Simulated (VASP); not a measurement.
# Co (Fd-3m) in VASP: notebook, part 2 of 2

VASP 6.6.1.

### Step 3. Single point, r2SCAN

This run uses another cell than the first one, of 14.29 Å³/atom, 0.896 times its volume.

Contents of POSCAR:

```
Co
1.0
    0.0000000000      2.4267328976      2.4267328976
    2.4267328976      0.0000000000      2.4267328976
    2.4267328976      2.4267328976      0.0000000000
Co
2
Direct
    0.1250000000      0.1250000000      0.1250000000
    0.8750000000      0.8750000000      0.8750000000
```

Contents of INCAR.step1:

```
SYSTEM = Co
ALGO = Normal
EDIFF = 1E-4
ENCUT = 520
GGA = PE
ISMEAR = -1
LASPH = .TRUE.
LCHARG = .FALSE.
LREAL = .FALSE.
LWAVE = .TRUE.
NBANDS = 16
NELM = 80
PREC = Accurate
SIGMA = 0.1
```

Contents of INCAR.step2:

```
SYSTEM = Co
ALGO = Normal
EDIFF = 1E-6
ENCUT = 520
ISIF = 2
ISMEAR = -1
ISTART = 1
LASPH = .TRUE.
LCHARG = .TRUE.
LELF = .TRUE.
LMIXTAU = .TRUE.
LREAL = .FALSE.
LVHAR = .TRUE.
LWAVE = .FALSE.
METAGGA = R2SCAN
NBANDS = 16
NELM = 80
PREC = Accurate
SIGMA = 0.1
```

Contents of KPOINTS:

```
k-points
0
G
  6 6 6
  0 0 0
```

Potentials or basis: VASP PAW PBE potentials, release 64 (Co).

On the command line:

```bash
cat potpaw_PBE.64/Co/POTCAR > POTCAR
cp INCAR.step1 INCAR
mpirun -np 1 vasp_std > vasp.out
cp INCAR.step2 INCAR
mpirun -np 1 vasp_std > vasp.out
```

OUTCAR:

```text
SYSTEM = Co
   EDIFF = 1E-6
   ENCUT = 520
   ISIF = 2
   ISMEAR = -1
   ISTART = 1
   LASPH = .TRUE.
   LREAL = .FALSE.
   METAGGA = R2SCAN
   NELM = 80
   PREC = Accurate

 ion  position               nearest neighbor table
   1  0.125  0.125  0.125-   2 2.10   2 2.10   2 2.10   2 2.10
   2  0.875  0.875  0.875-   1 2.10   1 2.10   1 2.10   1 2.10

  LATTYP: Found a face centered cubic cell.
 ALAT       =     4.8534657952

  Lattice vectors:

 A1 = (   0.0000000000,   2.4267328976,   2.4267328976)
 A2 = (   2.4267328976,   0.0000000000,   2.4267328976)
 A3 = (   2.4267328976,   2.4267328976,   0.0000000000)

Analysis of symmetry for initial positions (statically):
=====================================================================
 Subroutine PRICEL returns:
 Original cell was already a primitive cell.

 Routine SETGRP: Setting up the symmetry group for a
 face centered cubic supercell.

 Subroutine GETGRP returns: Found 48 space group operations
 (whereof 12 operations were pure point group operations)
 out of a pool of 48 trial point group operations.

The static configuration has the point symmetry D_3d.
 The point group associated with its full space group is O_h .

Analysis of symmetry for dynamics (positions and initial velocities):
=====================================================================
 Subroutine PRICEL returns:
 Original cell was already a primitive cell.

 Routine SETGRP: Setting up the symmetry group for a
 face centered cubic supercell.

 Subroutine GETGRP returns: Found 48 space group operations
 (whereof 12 operations were pure point group operations)
 out of a pool of 48 trial point group operations.

The dynamic configuration has the point symmetry D_3d.
 The point group associated with its full space group is O_h .

 Subroutine INISYM returns: Found 48 space group operations
 (whereof 12 operations are pure point group operations),
 and found     1 'primitive' translations

----------------------------------------------------------------------------------------
[... 104 lines left out ...]
     AMIX_MAG =   1.60;   BMIX_MAG =  1.00
  volume/ion in A,a.u.               =      14.29        96.44
  Fermi-wavevector in a.u.,A,eV,Ry     =   1.403246  2.651750 26.791208  1.969098
  Thomas-Fermi vector in A             =   2.525927
   LORBIT       =      0    0 simple, 1 ext, 2 COOP (PROOUT), +10 PAW based schemes
   METAGGA = R2SCAN    functional components
   LHFCALC =     F    Hartree Fock is set to
   AEXX    =    0.0000 exact exchange contribution
   IVDW    =     0    specifies the selected vdW correction
   LEPSILON=     F    determine dielectric tensor
   LRPA    =     F    only Hartree local field effects (RPA)
 non-spin polarized calculation
  energy-cutoff  :      520.00
  volume of cell :       28.58
 maximum number of plane-waves:       785
 NGX is ok and might be reduce to    28
   NGX = 13   NGY = 13   NGZ = 13

 number of electron      17.9999998 magnetization

 Free energy of the ion-electron system (eV)
  ---------------------------------------------------
  ext. energy  EPLUGINS =         0.00000000
  ---------------------------------------------------
  free energy    TOTEN  =       -23.18532435 eV

  energy without entropy =      -23.06204569  energy(sigma->0) =      -23.12368502

 E-fermi :   6.6899     XC(G=0): -12.3527

 val. band max:        6.6774821232   @ k =  -0.1667   0.1667   0.0000
 cond. band min:       6.7369103377   @ k =   0.1667   0.1667   0.0000
 fundamental gap:      0.0594282145
 Fermi energy:         6.6899073146

 k-point     1 :       0.0000    0.0000    0.0000
  band No.  band energies     occupation
      1      -0.6629      2.00000
      2       3.3504      2.00000
      3       3.3504      2.00000
      4       3.5454      2.00000
      5       3.5454      2.00000
      6       3.5454      2.00000
[... 281 lines left out ...]
      3       3.8636      2.00000
      4       3.8636      2.00000
      5       4.4947      2.00000
      6       4.4947      2.00000
[... 8 lines left out ...]
     15      20.7163      0.00000
     16      20.7163      0.00000

------------------------ aborting loop because EDIFF is reached ----------------------------------------

  FORCE on cell =-STRESS in cart. coord.  units (eV):
  Direction    XX          YY          ZZ          XY          YZ          ZX
  --------------------------------------------------------------------------------------
  -------------------------------------------------------------------------------------
  Total       -0.0934835     -0.0934835     -0.0934835      0.0000000      0.0000000     -0.0000000
  in kB       -5.2402211     -5.2402211     -5.2402211      0.0000000      0.0000000     -0.0000000
  external PRESSURE =      -5.2402211 kB  Pullay stress =       0.0000000 kB

 VOLUME and BASIS-vectors are now :
 -----------------------------------------------------------------------------
  energy-cutoff  :      520.00
  volume of cell :       28.58
      direct lattice vectors                 reciprocal lattice vectors
     0.000000000  2.426732898  2.426732898    -0.206038333  0.206038333  0.206038333
     2.426732898  0.000000000  2.426732898     0.206038333 -0.206038333  0.206038333
     2.426732898  2.426732898  0.000000000     0.206038333  0.206038333 -0.206038333

 POSITION                                       TOTAL-FORCE (eV/Angst)
 -----------------------------------------------------------------------------------
      0.60668      0.60668      0.60668         0.000000      0.000000      0.000000
      4.24678      4.24678      4.24678        -0.000000     -0.000000     -0.000000
 -----------------------------------------------------------------------------------
    total drift:                                0.000000      0.000000     -0.000000

  FREE ENERGIE OF THE ION-ELECTRON SYSTEM (eV)
  ---------------------------------------------------
  free  energy   TOTEN  =       -23.1853243513 eV

  energy  without entropy=      -23.0620456938  energy(sigma->0) =      -23.12368502
```

OUTCAR.step1:

```text
SYSTEM = Co
   EDIFF = 1E-4
   ENCUT = 520
   GGA = PE
   ISMEAR = -1
   LASPH = .TRUE.
   LREAL = .FALSE.
[... 515 lines left out ...]
      0.60668      0.60668      0.60668         0.000000     -0.000000      0.000000
      4.24678      4.24678      4.24678        -0.000000      0.000000     -0.000000
 -----------------------------------------------------------------------------------
    total drift:                                0.000000      0.000000     -0.000000

  FREE ENERGIE OF THE ION-ELECTRON SYSTEM (eV)
  ---------------------------------------------------
  free  energy   TOTEN  =       -11.4600038335 eV

  energy  without entropy=      -11.3329598225  energy(sigma->0) =      -11.39648183
```

It took 25 s on 1 thread of Intel Xeon Platinum 8488C (Sapphire Rapids), shared host; peak memory 0.15 GiB.

Results:

```yaml
Free_energy: -23.1853 eV
Pressure: -0.5 GPa
Band_gap_on_the_k_mesh: zero (band 9 reaches 7.16 eV, above the bottom of band 10 at 6.43 eV)
```

Caveat: the k points lie up to 0.37 Å⁻¹ apart; the PAW data sets were made with another functional, which shifts forces and pressure a little; the run has no spin polarisation.
